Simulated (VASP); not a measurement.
A run of VASP 6.6.1:

File INCAR:

```
  PREC = Accurate
  ENCUT = 450
  EDIFF = 1E-7
  ISMEAR = 0
  SIGMA = 0.02
  LREAL = F
  LASPH = T
  NELM = 120
  ALGO = Normal
  ISIF = 2
  LWAVE = F
  LCHARG = F
  GGA = PE
  IBRION = 2
  NSW = 60
  EDIFFG = -0.002
  GGA_COMPAT = F
  NELMIN = 4
```

Contents of KPOINTS:

```
Automatic mesh
0
Gamma
  8 8 8
```

POSCAR

```
ZnSe
1.0
    0.0000000000      2.8951306728      2.8492672166
    2.8951306728      0.0000000000      2.8492672166
    2.8951306728      2.8951306728      0.0000000000
Zn Se
1 1
Direct
    0.0000000000      0.0000000000      0.0000000000
    0.2500000000      0.2500000000      0.2500000000
```

Potentials or basis: VASP PAW PBE potentials, release 64 (Zn, Se).

Run with:

```console
$ cat potpaw_PBE.64/Zn/POTCAR potpaw_PBE.64/Se/POTCAR > POTCAR
$ mpirun -np 1 vasp_std > vasp.out
```

Hardware: 1 thread of Oxide Virtual Turin-like Processor (shared host).

Problem. How long does it take, and how much memory?

Solution. Wall time 31 s on 1 thread of Oxide Virtual Turin-like Processor, on a shared host, peak memory 0.14 GiB. Counts: scf iterations 13, k points 59, ion steps 1.
